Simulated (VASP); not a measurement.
The system is VZn7Se8.

```
CELL_PARAMETERS angstrom
0.00000 5.66760 5.66760
5.66760 0.00000 5.66760
5.66760 5.66760 0.00000
ATOMIC_POSITIONS crystal
V 0.00000 0.00000 0.00000
Zn 0.99927 0.99927 0.50073
Zn 0.99927 0.50073 0.99927
Zn 0.99927 0.50073 0.50073
Zn 0.50073 0.99927 0.99927
Zn 0.50073 0.99927 0.50073
Zn 0.50073 0.50073 0.99927
Zn 0.50000 0.50000 0.50000
Se 0.12700 0.12700 0.12700
Se 0.12700 0.12700 0.61901
Se 0.12700 0.61901 0.12700
Se 0.12536 0.62488 0.62488
Se 0.61901 0.12700 0.12700
Se 0.62488 0.12536 0.62488
Se 0.62488 0.62488 0.12536
Se 0.62488 0.62488 0.62488
```

Base run:

- Program: VASP 6.6.1
- Functional: PBEsol
- Potentials or basis: VASP PAW PBE potentials, release 64 (V_sv, Zn, Se)
- Cutoff: 520 eV
- k mesh: 3 × 3 × 3
- Occupations: gaussian, width 0.05 eV
- Spin: collinear spin
- Starting moments: [2.44, 0.01, 0.01, 0.01, 0.01, 0.01, 0.01, 0.0, -0.05, -0.05, -0.05, 0.0, -0.05, 0.0, 0.0, 0.0] μB
- Hubbard terms: V d U = 3.0 eV

Its results: pressure 0.2 GPa; largest force 0.011 eV/Å.

**Question.** The run is repeated on the same cell with these changes: spin from collinear spin to no spin polarisation; further incar settings from LREAL = Auto; ALGO = Normal; EDIFF = 1e-07; NBANDS = 90 to LREAL = Auto; ALGO = Normal; EDIFF = 1e-07; NBANDS = 86. What comes out?

**Answer.** Pressure -0.3 GPa; largest force 0.380 eV/Å.

Caveats: the PAW data sets were made with another functional, which shifts forces and pressure a little; an odd number of electrons without spin polarisation forces a metal (at least some runs); a magnetic or distorted state may lie lower (at least some runs); U without spin polarisation on a metal has little footing (at least some runs).

Timing: of two timed runs behind this (PBEsol+U single point; inputs of 16 atoms), the shorter took 11 min of wall time and the longer 17 min, on one MPI rank of Intel Xeon (Emerald Rapids). Launch command: `mpirun -np 1 vasp_std > vasp.out`. The hosts were shared, so the times are rough.
